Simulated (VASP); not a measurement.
Input of a VASP 6.6.1 run:

INCAR

```
PREC = Accurate ; ENCUT = 520
EDIFF = 1E-6 ; ISMEAR = 0
SIGMA = 0.1 ; LREAL = F
LASPH = T ; NELM = 150
ALGO = Fast ; ISIF = 2
LWAVE = F ; LCHARG = F
LMAXMIX = 4 ; LDAU = T
LDAUTYPE = 2 ; LDAUL = 2 -1 -1
LDAUU = 3.32 0 0 ; LDAUJ = 0 0 0
LDAUPRINT = 1 ; GGA = PE
NBANDS = 24
```

File KPOINTS:

```
regular mesh
0
Gamma
  18 18 18
```

File POSCAR:

```
CoPtO2
1.0
    1.4110114656      0.8146478495      5.9349637337
   -1.4110114656      0.8146478495      5.9349637337
    0.0000000000     -1.6292956990      5.9349637337
Co Pt O
1 1 2
Direct
    0.5000000000      0.5000000000      0.5000000000
    0.0000000000      0.0000000000      0.0000000000
    0.8882745517      0.8882745517      0.8882745517
    0.1117254483      0.1117254483      0.1117254483
```

Potentials or basis: VASP PAW PBE potentials, release 64 (Co, Pt, O).

Command:

```console
$ cat potpaw_PBE.64/Co/POTCAR potpaw_PBE.64/Pt/POTCAR potpaw_PBE.64/O/POTCAR > POTCAR
$ mpirun -np 1 vasp_std > vasp.out
```

Q: Estimate the band gap on the k mesh.

A: Zero (an odd number of electrons rules out a gap without spin polarisation).

Q: Estimate the largest force.

A: 0.113 eV/Å.

Q: What does it give for the pressure?

A: 6.1 GPa.

Forces in eV/Å, atoms in the order of the input:
```
Co   0.000  0.000  0.000
Pt   0.000  0.000  0.000
O    0.000  0.000 -0.113
O    0.000  0.000  0.113
```

Caveat: the cell stands under pressure; spin-orbit coupling is left out, which moves the levels of the heavy elements; an odd number of electrons without spin polarisation forces a metal; a magnetic or distorted state may lie lower; the run has no spin polarisation; U without spin polarisation on a metal has little footing. Spin polarisation is off, so any magnetic state and its effect on volume and gap are missing.

Cost: the PBE+U single point behind this (4 atoms in its input) needed 86 min of wall time on one MPI rank of virtual AMD Turin. The host was shared with other jobs, which can slow a run.
